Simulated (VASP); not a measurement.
# Tl2F in VASP: notebook, part 2 of 2

VASP 6.6.1. The steps go on from the part before.

## Step 3: Single point, PBE

This run uses another cell than the first one, of 44.11 Å³/atom.

File INCAR:

```
SYSTEM = Tl2F
PREC = Accurate
ENCUT = 520
EDIFF = 1E-7
ISMEAR = 0
SIGMA = 0.1
LREAL = .False.
LASPH = .True.
NELM = 100
ALGO = Normal
ISIF = 2
LWAVE = .False.
LCHARG = .True.
GGA = PE
LELF = .True.
LVHAR = .True.
NBANDS = 42
```

File KPOINTS:

```
regular mesh
0
Gamma
  6 6 6
  0 0 0
```

File POSCAR:

```
Tl2F
1.0
    6.6889866429      0.0000000000      0.0000000000
    0.0000000000      6.6889866429      0.0000000000
    0.0000000000      0.0000000000      5.9146639377
Tl F
4 2
Direct
    0.2610809445      0.2610809445      0.0000000000
    0.2610809445      0.7389190555      0.0000000000
    0.7389190555      0.2610809445      0.0000000000
    0.7389190555      0.7389190555      0.0000000000
    0.5000000000      0.5000000000      0.2232074675
    0.5000000000      0.5000000000      0.7767925325
```

Potentials or basis: VASP PAW PBE potentials, release 64 (Tl_d, F).

Command:

```console
$ cat potpaw_PBE.64/Tl_d/POTCAR potpaw_PBE.64/F/POTCAR > POTCAR
$ mpirun -np 1 vasp_std > vasp.out
```

Wall time 4.3 min (1 thread of Intel Xeon 6975P-C (Granite Rapids), shared host); peak memory 0.54 GiB.

Results (log left out):

```yaml
Free_energy: -17.4427 eV
Pressure: 0.0 GPa
Largest_force: 0.009 eV/Å
Band_gap_on_the_k_mesh: zero (bands 33 and 34 overlap by 2.45 eV)
```

Forces in eV/Å, atoms in the order of the input:
```
Tl  -0.007 -0.007  0.000
Tl  -0.007  0.007  0.000
Tl   0.007 -0.007  0.000
Tl   0.007  0.007  0.000
F    0.000  0.000  0.001
F    0.000  0.000 -0.001
```

Levels at points of the mesh, in eV from the Fermi level:
| k point | band 29 | band 30 | band 31 | band 32 | band 33 | band 34 | band 35 | band 36 | band 37 | band 38 |
| --- | --- | --- | --- | --- | --- | --- | --- | --- | --- | --- |
| (0.00, 0.00, 0.00) | -3.74 | -3.74 | -3.49 | -3.45 | -2.02 | -0.18 | 0.22 | 1.01 | 1.01 | 2.79 |
| (0.50, 0.00, 0.00) | -4.46 | -4.46 | -3.45 | -2.98 | -0.44 | -0.38 | 1.20 | 1.27 | 2.33 | 2.60 |
| (0.50, 0.50, 0.00) | -4.19 | -3.89 | -3.89 | -3.45 | 1.73 | 2.07 | 2.15 | 2.15 | 2.33 | 2.43 |
| (0.00, 0.00, 0.50) | -3.80 | -3.70 | -3.70 | -3.46 | -1.94 | -0.72 | 0.02 | 1.06 | 1.06 | 2.04 |
| (0.50, 0.00, 0.50) | -4.42 | -4.37 | -3.80 | -2.96 | -0.34 | -0.30 | 0.28 | 0.32 | 2.32 | 2.63 |
| (0.50, 0.50, 0.50) | -3.89 | -3.86 | -3.86 | -3.80 | 0.73 | 1.22 | 1.22 | 1.56 | 2.13 | 2.56 |

Caveat: spin-orbit coupling is left out, which moves the levels of the heavy elements.

## Step 4: Single point, PBE

This run uses another cell than the first one, of 44.11 Å³/atom.

File INCAR:

```
ALGO     = Normal         # electronic algorithm
EDIFF    = 1E-7           # SCF threshold, eV
ENCUT    = 520            # plane-wave cutoff, eV
GGA      = PE             # functional
ISIF     = 2              # what is computed and relaxed
ISMEAR   = 0              # smearing method
LASPH    = True           # aspherical terms in the spheres
LCHARG   = False          # write CHGCAR
LREAL    = False          # projectors in reciprocal space
LWAVE    = False          # write WAVECAR
NBANDS   = 42             # bands
NELM     = 100            # most SCF steps
PREC     = Accurate       # precision mode
SIGMA    = 0.1            # smearing width, eV
```

File KPOINTS:

```
k-points
0
Gamma
  6 6 6
```

POSCAR is that of step 3.

Potentials or basis: VASP PAW PBE potentials, release 64 (Tl_d, F).

Command:

```console
$ cat potpaw_PBE.64/Tl_d/POTCAR potpaw_PBE.64/F/POTCAR > POTCAR
$ mpirun -np 1 vasp_std > vasp.out
```

OUTCAR:

```text
EDIFF = 1E-7
   ENCUT = 520
   GGA = PE
   ISIF = 2
   ISMEAR = 0
   LASPH = True
   LREAL = False
   NELM = 100
   PREC = Accurate

 ion  position               nearest neighbor table
   1  0.261  0.261  0.000-   5 2.62   6 2.62   2 3.20   3 3.20   2 3.49   3 3.49
   2  0.261  0.739  0.000-   5 2.62   6 2.62   1 3.20   4 3.20   1 3.49   4 3.49
   3  0.739  0.261  0.000-   5 2.62   6 2.62   1 3.20   4 3.20   1 3.49   4 3.49
   4  0.739  0.739  0.000-   5 2.62   6 2.62   2 3.20   3 3.20   2 3.49   3 3.49
[... 1290 lines left out ...]
  -------------------------------------------------------------------------------------
  Total       -0.0900130     -0.0900130     -0.0476920      0.0000000     -0.0000000      0.0000000
  in kB       -0.5449606     -0.5449606     -0.2887390      0.0000000     -0.0000000      0.0000000
  external PRESSURE =      -0.4595534 kB  Pullay stress =       0.0000000 kB

 VOLUME and BASIS-vectors are now :
 -----------------------------------------------------------------------------
  energy-cutoff  :      520.00
  volume of cell :      264.64
      direct lattice vectors                 reciprocal lattice vectors
     6.688986643  0.000000000  0.000000000     0.149499476  0.000000000  0.000000000
     0.000000000  6.688986643  0.000000000     0.000000000  0.149499476  0.000000000
     0.000000000  0.000000000  5.914663938     0.000000000  0.000000000  0.169071313

 POSITION                                       TOTAL-FORCE (eV/Angst)
 -----------------------------------------------------------------------------------
      1.74637      1.74637      0.00000        -0.006536     -0.006536      0.000000
      1.74637      4.94262      0.00000        -0.006536      0.006536      0.000000
      4.94262      1.74637      0.00000         0.006536     -0.006536     -0.000000
      4.94262      4.94262      0.00000         0.006536      0.006536      0.000000
      3.34449      3.34449      1.32020        -0.000000      0.000000      0.000786
      3.34449      3.34449      4.59447         0.000000      0.000000     -0.000786
 -----------------------------------------------------------------------------------
    total drift:                                0.000000     -0.000000      0.000000

  FREE ENERGIE OF THE ION-ELECTRON SYSTEM (eV)
  ---------------------------------------------------
  free  energy   TOTEN  =       -17.4427480971 eV

  energy  without entropy=      -17.4276413121  energy(sigma->0) =      -17.43519470
```

stdout:

```text
POSCAR found type information on POSCAR TlF
 POSCAR found :  2 types and       6 ions
 scaLAPACK will be used
 LDA part: xc-table for (Slater+PW92), standard interpolation
 POSCAR, INCAR and KPOINTS ok, starting setup
 FFT: planning ... GRIDC
 FFT: planning ... GRID_SOFT
 FFT: planning ... GRID
 WAVECAR not read
 entering main loop
```

Run time: 4.5 min. Hardware: 1 thread of Intel Xeon 6975P-C (Granite Rapids), shared host; peak memory 0.54 GiB.

Results:

| Item | Value |
| --- | --- |
| Free energy | -17.4427 eV |
| Pressure | 0.0 GPa |
| Largest force | 0.009 eV/Å |
| Band gap on the k mesh | zero (bands 33 and 34 overlap by 2.45 eV) |

Forces in eV/Å, atoms in the order of the input:
```
Tl  -0.007 -0.007  0.000
Tl  -0.007  0.007  0.000
Tl   0.007 -0.007  0.000
Tl   0.007  0.007  0.000
F    0.000  0.000  0.001
F    0.000  0.000 -0.001
```

Caveat: spin-orbit coupling is left out, which moves the levels of the heavy elements.
